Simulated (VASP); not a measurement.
A run of VASP 6.6.1 is set up as follows.

The input INCAR:

```
  PREC = Accurate
  ENCUT = 600
  EDIFF = 1E-6
  ISMEAR = -1
  SIGMA = 0.1
  LREAL = F
  LASPH = T
  NELM = 120
  ALGO = Normal
  ISIF = 2
  LWAVE = F
  LCHARG = F
  GGA = PS
  NBANDS = 16
  GGA_COMPAT = F
```

Contents of KPOINTS:

```
regular mesh
0
Gamma
  11 11 11
```

File POSCAR:

```
WC
1.0
    0.0000000000      2.1926840000      2.1926840000
    2.1926840000      0.0000000000      2.1926840000
    2.1926840000      2.1926840000      0.0000000000
W C
1 1
Direct
    0.0000000000      0.0000000000      0.0000000000
    0.5000000000      0.5000000000      0.5000000000
```

Potentials or basis: VASP PAW PBE potentials, release 64 (W_sv, C).

Command:

```bash
$ cat potpaw_PBE.64/W_sv/POTCAR potpaw_PBE.64/C/POTCAR > POTCAR
$ mpirun -np 1 vasp_std > vasp.out
```

Q: Predict the pressure.

A: -8.9 GPa.

Q: What does it give for the band gap on the k mesh?

A: Zero (bands 9 and 10 overlap by 3.07 eV).

Caveat: the cell stands under tension; the PAW data sets were made with another functional, which shifts forces and pressure a little; spin-orbit coupling is left out, which moves the levels of the heavy elements.

Timing: the PBEsol single point behind this (2 atoms in its input) took 43 s on one MPI rank of Intel Xeon 8481C. The host was shared, so the time is rough.
